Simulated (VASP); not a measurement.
Input of a VASP 6.6.1 run:

INCAR

```
SYSTEM = V3MoS8
PREC     = Accurate       ! precision mode
ENCUT    = 520            ! plane-wave cutoff, eV
EDIFF    = 1E-6           ! SCF threshold, eV
ISMEAR   = 0              ! smearing method
SIGMA    = 0.1            ! smearing width, eV
LREAL    = .False.        ! projectors in reciprocal space
LASPH    = .True.         ! aspherical terms in the spheres
NELM     = 150            ! most SCF steps
ALGO     = Normal         ! electronic algorithm
ISIF     = 2              ! what is computed and relaxed
LWAVE    = .False.        ! write WAVECAR
LCHARG   = .False.        ! write CHGCAR
ISPIN    = 2              ! spin polarisation
MAGMOM   = 2 2 -2 -1 0 0 0 0 0 0 0 0 ! initial moments
LORBIT   = 11             ! projections on sites
LMAXMIX  = 4              ! l up to which the mixer works
GGA      = PE             ! functional
NBANDS   = 66             ! bands
```

The input KPOINTS:

```
regular mesh
0
Gamma
  6 6 1
  0 0 0
```

File POSCAR:

```
V3MoS8
1.0
    3.1881375248      0.0000000000      0.0000000000
   -1.5940687624      2.7610080873      0.0000000000
    0.0000000000      0.0000000000     26.6085943712
V Mo S
3 1 8
Direct
    0.3333333333      0.6666666667      0.0005047630
    0.6666666667      0.3333333333      0.2481853415
    0.6666666667      0.3333333333      0.7513920575
    0.3333333333      0.6666666667      0.4999178840
    0.3333333333      0.6666666667      0.1924195318
    0.3333333333      0.6666666667      0.6956038319
    0.6666666667      0.3333333333      0.9446580198
    0.6666666667      0.3333333333      0.4412605614
    0.3333333333      0.6666666667      0.3039896014
    0.3333333333      0.6666666667      0.8071908004
    0.6666666667      0.3333333333      0.0563056921
    0.6666666667      0.3333333333      0.5585719153
```

Potentials or basis: VASP PAW PBE potentials, release 64 (V_sv, Mo_sv, S).

The run is started by

```bash
$ cat potpaw_PBE.64/V_sv/POTCAR potpaw_PBE.64/Mo_sv/POTCAR potpaw_PBE.64/S/POTCAR > POTCAR
$ mpirun -np 1 vasp_std > vasp.out
```

(1) Predict the net moment.

(2) Estimate the site moments.

Results:

(1) 0.92 μB per cell.

(2) V +0.88, -0.88 (each value once); Mo -0.00; S -0.04, +0.04, -0.00, +0.00 (each value once) μB.

Caveat: the k points lie up to 0.38 Å⁻¹ apart.

The PBE single point behind this (12 atoms in its input) needed 6.9 min on one MPI rank of Intel Xeon Platinum 8488C (Sapphire Rapids). The host was shared with other jobs.
